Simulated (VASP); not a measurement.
Crystal: Si2PbO3.

```xyz
6
Lattice="3.2699 0.0000 0.0000 -1.6350 2.8319 0.0000 0.0000 0.0000 7.8342" Properties=species:S:1:pos:R:3 pbc="T T T"
Si    1.6350    0.9440    0.8564
Si    0.0000    1.8879    6.9778
Pb    0.0000    0.0000    3.9171
O     0.0000    0.0000    0.0000
O     0.0000    1.8879    1.7128
O     1.6350    0.9440    6.1214
```

* Program: VASP 6.6.1
* Task: relaxation of cell and atoms
* Functional: PBE
* Potentials or basis: VASP PAW PBE potentials, release 64 (Si, Pb_d, O)
* Cutoff: 600 eV
* k mesh: 6 × 6 × 2
* Occupations: gaussian, width 0.1 eV
* Spin: no spin polarisation

At the start: pressure 14.7 GPa; volume 12.09 Å³/atom.

Question: How do energy, volume and symmetry change on relaxing?

Answer: Over 17 steps the energy falls by 385.3 meV/atom and the volume is 14.29 Å³/atom (+18.2 %); space group P-3m1 (No. 164, to 0.1 Å) before and after.

Step by step:
```
step  energy change (eV)  largest force (eV/Å)  pressure (GPa)  volume (Å³)
   1              0.0000                3.4291           14.67        72.54
   2             -1.4269                1.0097           -5.87        84.64
   3             -1.4541                0.6726           -8.39        87.20
   4             -2.0978                0.3958           -1.85        82.46
   5             -2.1114                0.6054           -0.65        81.74
   6             -2.1534                0.2857            0.60        81.14
   7             -2.1667                0.2887            1.83        80.60
   8             -2.1956                0.3619           -0.07        82.37
   9             -2.2025                0.4414           -1.53        83.83
  10             -2.2258                0.4348           -1.33        84.04
  11             -2.2825                0.3049           -0.41        84.58
  12             -2.1844                0.8113            2.31        85.43
  13             -2.2937                0.1725            0.13        84.77
  14             -2.3047                0.1278            0.13        85.04
  15             -2.3112                0.0636            0.15        85.45
  16             -2.3113                0.0586            0.16        85.48
  17             -2.3116                0.0108           -0.15        85.72
```

Final structure:
```
CELL_PARAMETERS angstrom
3.10037 0.00000 0.00000
-1.55018 2.68500 0.00000
0.00000 0.00000 10.29790
ATOMIC_POSITIONS crystal
Si 0.66667 0.33333 0.12865
Si 0.33333 0.66667 0.87135
Pb 0.00000 0.00000 0.50000
O 0.00000 0.00000 0.00000
O 0.33333 0.66667 0.19683
O 0.66667 0.33333 0.80317
```

Caveat: the k points lie up to 0.39 Å⁻¹ apart in the final cell, too coarse for converged energies and pressures of a metal; the volume moved by over 15 % at a fixed basis, so the end points are rough.

The PBE cell relaxation behind this (6 atoms in its input) took 10 min of wall time on one MPI rank of Intel Xeon 8481C. Launch command: `mpirun -np 1 vasp_std > vasp.out`. The host was shared with other jobs.
